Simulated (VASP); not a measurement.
# Ti3Si2MoN4 (an interface model) in VASP: relaxation of the atoms with revPBE+D3(BJ)

Aim: the relaxation of the atoms of Ti3Si2MoN4 (an interface model) with revPBE+D3(BJ).

Everything below comes from runs of VASP 6.6.1. Logs are shortened: lines on timing, memory, paths and dates and some standing lists are left out, and cuts for length are marked.

## Step 1: The cell of the first run

The cell holds layers of an interface, 10 atoms: a = 2.887 Å, b = 2.887 Å, c = 28.437 Å, α = 90.00°, β = 90.00°, γ = 120.00°.

## Step 2: Relaxation of the atoms, revPBE+D3(BJ)

Contents of INCAR:

```
ALGO = Normal ; DIPOL = 0.5 0.5 0.539
EDIFF = 1E-7 ; EDIFFG = -0.08
ENCUT = 520 ; GGA = RE
GGA_COMPAT = False ; IBRION = 2
IDIPOL = 3 ; ISIF = 2
ISMEAR = 1 ; IVDW = 12
LASPH = True ; LCHARG = False
LDIPOL = True ; LREAL = False
LWAVE = False ; NELM = 120
NELMDL = -8 ; NELMIN = 4
NSW = 80 ; PREC = Accurate
SIGMA = 0.1
```

Contents of KPOINTS:

```
k-points
0
Gamma
  10 10 1
```

Contents of POSCAR:

```
Ti3Si2MoN4
1.0
    2.8871987089      0.0000000000      0.0000000000
   -1.4435993545      2.5003874029      0.0000000000
    0.0000000000      0.0000000000     28.4367300252
Ti N Si Mo
3 4 2 1
Selective dynamics
Direct
    0.6666670000      0.3333330000      0.2461605112  F F F
    0.3333330000      0.6666670000      0.3259293528  T T T
    0.6666670000      0.3333330000      0.4056981944  T T T
    0.6666670000      0.3333330000      0.5076789776  T T T
    0.0000000000      1.0000000000      0.5868019990  T T T
    0.0000000000      1.0000000000      0.6747164673  T T T
    0.6666670000      0.3333330000      0.7538394888  T T T
    0.0000000000      1.0000000000      0.5252618712  T T T
    0.0000000000      1.0000000000      0.7362565951  T T T
    0.3333340000      0.6666660000      0.6307592332  T T T
```

Potentials or basis: VASP PAW PBE potentials, release 64 (Ti_sv, N, Si, Mo_sv).

Run with:

```console
> cat potpaw_PBE.64/Ti_sv/POTCAR potpaw_PBE.64/N/POTCAR potpaw_PBE.64/Si/POTCAR potpaw_PBE.64/Mo_sv/POTCAR > POTCAR
> mpirun -np 1 vasp_std > vasp.out
```

OUTCAR:

```text
EDIFF = 1E-7
   EDIFFG = -0.08
   ENCUT = 520
   GGA = RE
   IBRION = 2
   ISIF = 2
   ISMEAR = 1
   IVDW = 12
   LASPH = True
   LREAL = False
   NELM = 120
   NELMDL = -8
   NELMIN = 4
   NSW = 80
   PREC = Accurate
 IVDW          = 12

 ion  position               nearest neighbor table
   1  0.667  0.333  0.246-   2 2.81   2 2.81   2 2.81
   2  0.333  0.667  0.326-   1 2.81   3 2.81   1 2.81   3 2.81   1 2.81   3 2.81
   3  0.667  0.333  0.406-   2 2.81   2 2.81   2 2.81
   4  0.667  0.333  0.508-   8 1.74   8 1.74   8 1.74
   5  0.000  0.000  0.587-   8 1.75  10 2.08  10 2.08  10 2.08
   6  0.000  0.000  0.675-   9 1.75  10 2.08  10 2.08  10 2.08
   7  0.667  0.333  0.754-   9 1.74   9 1.74   9 1.74
   8  0.000  0.000  0.525-   4 1.74   4 1.74   4 1.74   5 1.75
   9  0.000  0.000  0.736-   7 1.74   7 1.74   7 1.74   6 1.75
  10  0.333  0.667  0.631-   6 2.08   5 2.08   6 2.08   5 2.08   6 2.08   5 2.08

  LATTYP: Found a hexagonal cell.
 ALAT       =     2.8871987089
 C/A-ratio  =     9.8492458928

  Lattice vectors:

 A1 = (   2.8871987089,   0.0000000000,   0.0000000000)
 A2 = (  -1.4435993545,   2.5003874029,   0.0000000000)
 A3 = (   0.0000000000,   0.0000000000,  28.4367300252)

Analysis of symmetry for initial positions (statically):
=====================================================================
 Subroutine PRICEL returns:
 Original cell was already a primitive cell.

 Routine SETGRP: Setting up the symmetry group for a
 hexagonal supercell.

 Subroutine GETGRP returns: Found  6 space group operations
 (whereof  6 operations were pure point group operations)
 out of a pool of 24 trial point group operations.

The static configuration has the point symmetry C_3v.

Analysis of symmetry for dynamics (positions and initial velocities):
=====================================================================
 Subroutine PRICEL returns:
 Original cell was already a primitive cell.

 Routine SETGRP: Setting up the symmetry group for a
 hexagonal supercell.

 Subroutine GETGRP returns: Found  6 space group operations
 (whereof  6 operations were pure point group operations)
 out of a pool of 24 trial point group operations.

The dynamic configuration has the point symmetry C_3v.

Analysis of constrained symmetry for selective dynamics:
=====================================================================
 Subroutine PRICEL returns:
 Original cell was already a primitive cell.

 Routine SETGRP: Setting up the symmetry group for a
 hexagonal supercell.

 Subroutine GETGRP returns: Found  6 space group operations
 (whereof  6 operations were pure point group operations)
 out of a pool of 24 trial point group operations.

The constrained configuration has the point symmetry C_3v.

 Subroutine INISYM returns: Found  6 space group operations
 (whereof  6 operations are pure point group operations),
 and found     1 'primitive' translations

----------------------------------------------------------------------------------------

                                     Primitive cell

  volume of cell :     205.2880

  direct lattice vectors                    reciprocal lattice vectors
     2.887198709  0.000000000  0.000000000     0.346356486  0.199969013  0.000000000
    -1.443599355  2.500387403  0.000000000     0.000000000  0.399938025  0.000000000
     0.000000000  0.000000000 28.436730025     0.000000000  0.000000000  0.035165787

  length of vectors
     2.887198709  2.887198687 28.436730025     0.399938022  0.399938025  0.035165787

  position of ions in fractional coordinates (direct lattice)
     0.666667000  0.333333000  0.246160511
     0.333333000  0.666667000  0.325929353
     0.666667000  0.333333000  0.405698194
     0.666667000  0.333333000  0.507678978
     0.000000000  0.000000000  0.586801999
     0.000000000  0.000000000  0.674716467
     0.666667000  0.333333000  0.753839489
     0.000000000  0.000000000  0.525261871
[... 29 lines left out ...]
     0.000000000  0.000000000  0.035165787     0.000000000  0.000000000  1.000000000

  Length of vectors
     0.039993802  0.039993803  0.035165787

  Shift w.r.t. Gamma in fractional coordinates (k-lattice)
     0.000000000  0.000000000  0.000000000

 Subroutine IBZKPT returns following result:
 ===========================================

 Found     14 irreducible k-points:

 Following reciprocal coordinates:
            Coordinates               Weight
  0.000000  0.000000  0.000000      1.000000
  0.100000 -0.000000  0.000000      6.000000
  0.200000 -0.000000  0.000000      6.000000
  0.300000  0.000000  0.000000      6.000000
  0.400000  0.000000  0.000000      6.000000
  0.500000  0.000000  0.000000      3.000000
  0.100000  0.100000  0.000000      6.000000
  0.200000  0.100000  0.000000     12.000000
  0.300000  0.100000  0.000000     12.000000
  0.400000  0.100000  0.000000     12.000000
  0.200000  0.200000  0.000000      6.000000
  0.300000  0.200000  0.000000     12.000000
  0.400000  0.200000  0.000000      6.000000
  0.300000  0.300000  0.000000      6.000000
   k-points           NKPTS =     14   k-points in BZ     NKDIM =     14   number of bands    NBANDS=     46
   number of dos      NEDOS =    301   number of ions     NIONS =     10
   total plane-waves  NPLWV = 124416
   dimension x,y,z NGX =    24 NGY =   24 NGZ =  216
   dimension x,y,z NGXF=    48 NGYF=   48 NGZF=  432
   ions per type =               3   4   2   1
   NGX,Y,Z   is equivalent  to a cutoff of  13.82, 13.82, 12.63 a.u.
   NGXF,Y,Z  is equivalent  to a cutoff of  27.64, 27.64, 25.26 a.u.
 SYSTEM =  unknown system
   PREC   = accura    normal or accurate (medium, high low for compatibility)
   ISTART =      0    job   : 0-new  1-cont  2-samecut
   ICHARG =      2    charge: 1-file 2-atom 10-const
   ISPIN  =      1    spin polarized calculation?
   LNONCOLLINEAR =      F non collinear calculations
   LSORBIT =      F    spin-orbit coupling
   LASPH  =      T    aspherical Exc in radial PAW
   ENCUT  =  520.0 eV  38.22 Ry    6.18 a.u.   5.37  5.37 52.87*2*pi/ulx,y,z
   NELM   =    120;   NELMIN=  4; NELMDL= -8     # of ELM steps
   EDIFF  = 0.1E-06   stopping-criterion for ELM
   LREAL  =      F    real-space projection
   EDIFFG = -.8E-01   stopping-criterion for IOM
   NSW    =     80    number of steps for IOM
   IBRION =      2    ionic relax: 0-MD 1-quasi-New 2-CG
   NFREE  =      1    steps in history (QN), initial steepest desc. (CG)
   ISIF   =      2    stress and relaxation
   ISYM   =      2    0-nonsym 1-usesym 2-fastsym
   POTIM  = 0.5000    time-step for ionic-motion
   TEBEG  =    0.0;   TEEND  =   0.0 temperature during run
   PSTRESS=    0.0 pullay stress
   NELECT =      78.0000    total number of electrons
   NUPDOWN=      -1.0000    fix difference up-down
   EMIN   =  10.00;   EMAX   =-10.00  energy-range for DOS
   EFERMI =   0.00;   METHOD = LEGACY
   ISMEAR =     1;   SIGMA  =   0.10  broadening in eV -4-tet -1-fermi 0-gaus
   EFERMI_NEDOS =   21; number of points for ismear=-14 and -15
   IALGO  =     38    algorithm
   IMIX   =      4    mixing-type and parameters
     AMIX     =   0.40;   BMIX     =  1.00
     AMIX_MAG =   1.60;   BMIX_MAG =  1.00
  volume/ion in A,a.u.               =      20.53       138.54
  Fermi-wavevector in a.u.,A,eV,Ry     =   1.185728  2.240701 19.129130  1.405951
  Thomas-Fermi vector in A             =   2.321916
   LORBIT       =      0    0 simple, 1 ext, 2 COOP (PROOUT), +10 PAW based schemes
   GGA     = RE    functional components
   LHFCALC =     F    Hartree Fock is set to
   AEXX    =    0.0000 exact exchange contribution
   IVDW    =    12    specifies the selected vdW correction
   LEPSILON=     F    determine dielectric tensor
   LRPA    =     F    only Hartree local field effects (RPA)
 conjugate gradient relaxation of ions
 non-spin polarized calculation
 Methfessel and Paxton  Order N= 1 SIGMA  =   0.10
  energy-cutoff  :      520.00
  volume of cell :      205.29
 maximum number of plane-waves:      5613
 NGX is ok and might be reduce to    24
   NGX = 11   NGY = 11   NGZ =105

--------------------------------------- Ionic step        1  -------------------------------------------

 number of electron      77.9999996 magnetization

 Free energy of the ion-electron system (eV)
  ---------------------------------------------------
  ext. energy  EPLUGINS =         0.00000000
  ---------------------------------------------------
  free energy    TOTEN  =       -80.00407898 eV

  energy without entropy =      -79.99563103  energy(sigma->0) =      -80.00126300

------------------------ aborting loop because EDIFF is reached ----------------------------------------

 Edisp (eV)   -6.81004

 E8    (eV) :    -4.6971
[... 129 lines left out ...]
  FREE ENERGIE OF THE ION-ELECTRON SYSTEM (eV)
  ---------------------------------------------------
  free  energy   TOTEN  =       -86.8284697903 eV

  energy  without entropy=      -86.8210612030  energy(sigma->0) =      -86.82600026

 vacuum level on the upper side and lower side of the slab       (xc-potential included)        -0.813         0.022

 dipolmoment           0.000000      0.000000      0.021864 electrons x Angstroem

[... ionic steps 4 to 52 ...]

--------------------------------------- Ionic step       53  -------------------------------------------

 number of electron      77.9999994 magnetization

------------------------ aborting loop because EDIFF is reached ----------------------------------------
[... 91 lines left out ...]
--------------------------------------- Ionic step       55  -------------------------------------------

 number of electron      77.9999995 magnetization

 dipolmoment           0.000000      0.000000     -0.030654 electrons x Angstroem

 Free energy of the ion-electron system (eV)
  ---------------------------------------------------
  ext. energy  EPLUGINS =         0.00000000
  ---------------------------------------------------
  free energy    TOTEN  =       -80.13773692 eV

  energy without entropy =      -80.13470876  energy(sigma->0) =      -80.13672754

 E-fermi :   4.2870     XC(G=0):  -7.3219

 val. band max:        4.2796158237   @ k =   0.3000   0.1000   0.0000
 cond. band min:       4.3401137862   @ k =   0.2000   0.1000   0.0000
 fundamental gap:      0.0604979625
 Fermi energy:         4.2869797704

 k-point     1 :       0.0000    0.0000    0.0000
  band No.  band energies     occupation
      1     -58.7918      2.00000
      2     -52.6119      2.00000
      3     -52.5135      2.00000
      4     -52.3108      2.00000
      5     -32.9213      2.00000
      6     -32.4833      2.00000
[... 675 lines left out ...]
     45       6.0187     -0.00000
     46       6.6642      0.00000

------------------------ aborting loop because EDIFF is reached ----------------------------------------

 vacuum level on the upper side and lower side of the slab       (xc-potential included)        -0.720        -0.120

 Edisp (eV)   -7.11712

 E8    (eV) :    -4.9097

  FORCE on cell =-STRESS in cart. coord.  units (eV):
  Direction    XX          YY          ZZ          XY          YZ          ZX
  --------------------------------------------------------------------------------------
  -------------------------------------------------------------------------------------
  Total      -0.33410    -0.33410    -1.21619     0.00000     0.00000     0.00000
  in kB      -2.60753    -2.60753    -9.49177     0.00000     0.00000     0.00000
  external pressure =       -4.90 kB  Pullay stress =        0.00 kB
[... 25 lines left out ...]
  FREE ENERGIE OF THE ION-ELECTRON SYSTEM (eV)
  ---------------------------------------------------
  free  energy   TOTEN  =       -87.2548536295 eV

  energy  without entropy=      -87.2518254689  energy(sigma->0) =      -87.25384424

 reached required accuracy - stopping structural energy minimisation

 vacuum level on the upper side and lower side of the slab         7.575         8.190
```

It took 2 h on 1 thread of Intel Xeon 6975P-C (Granite Rapids), shared host; peak memory 0.5 GiB.

What came out:

```
Free energy                : -87.2549 eV
Energy gained by relaxing  : 44.1 meV/atom
Ionic steps                : 55
Band gap on the k mesh     : zero (bands 39 and 40 overlap by 1.10 eV)
Dispersion energy per atom : -0.712 eV
```

The path:
| step | energy change (eV) | largest force on free atoms (eV/Å) | pressure (GPa) |
| --- | --- | --- | --- |
| 1 | 0.0000 | 0.6166 | -1.92 |
| 3 | -0.0143 | 0.4902 | -2.03 |
| 5 | -0.0481 | 0.7666 | -2.61 |
| 7 | -0.0776 | 0.6843 | -2.99 |
| 9 | -0.0846 | 0.8972 | -3.21 |
| 11 | -0.1232 | 0.6498 | -3.56 |
| 13 | -0.1344 | 0.6400 | -3.63 |
| 15 | -0.1677 | 0.4805 | -3.73 |
| 17 | -0.2021 | 0.3745 | -3.62 |
| 19 | -0.2119 | 0.3563 | -3.48 |
| 21 | -0.2294 | 0.2136 | -3.00 |
| 23 | -0.2339 | 0.1937 | -2.82 |
| 25 | -0.2389 | 0.2856 | -2.64 |
| 27 | -0.2506 | 0.4955 | -2.30 |
| 29 | -0.2638 | 0.7268 | -2.16 |
| 31 | -0.2782 | 0.6691 | -2.11 |
| 33 | -0.3253 | 0.4182 | -1.88 |
| 35 | -0.3405 | 0.8824 | -1.62 |
| 37 | -0.3711 | 0.6289 | -1.40 |
| 39 | -0.3879 | 0.3181 | -1.37 |
| 41 | -0.4035 | 0.3874 | -1.38 |
| 43 | -0.4047 | 0.5418 | -1.37 |
| 45 | -0.4185 | 0.4084 | -1.33 |
| 47 | -0.4237 | 0.3769 | -1.27 |
| 49 | -0.4333 | 0.2323 | -1.03 |
| 51 | -0.4377 | 0.1609 | -0.79 |
| 53 | -0.4393 | 0.1233 | -0.64 |
| 55 | -0.4407 | 0.0797 | -0.49 |

Final structure:
```yaml
crystal:
  lattice:
    - [2.88720, 0.00000, 0.00000]
    - [-1.44360, 2.50039, 0.00000]
    - [0.00000, 0.00000, 28.43673]
  atoms:
    - { symbol: Ti, position: [0.66667, 0.33333, 0.24616] }
    - { symbol: Ti, position: [0.33333, 0.66667, 0.32345] }
    - { symbol: Ti, position: [0.66667, 0.33333, 0.40723] }
    - { symbol: N, position: [0.66667, 0.33333, 0.48491] }
    - { symbol: N, position: [0.00000, 0.00000, 0.56312] }
    - { symbol: N, position: [0.00000, 0.00000, 0.65070] }
    - { symbol: N, position: [0.66667, 0.33333, 0.73015] }
    - { symbol: Si, position: [0.00000, 0.00000, 0.50225] }
    - { symbol: Si, position: [0.00000, 0.00000, 0.71184] }
    - { symbol: Mo, position: [0.33333, 0.66667, 0.60693] }
```

Caveat: the PAW data sets were made with another functional, which shifts forces and pressure a little.

The gap in the log of VASP goes by the Fermi energy; the results here count the filled bands.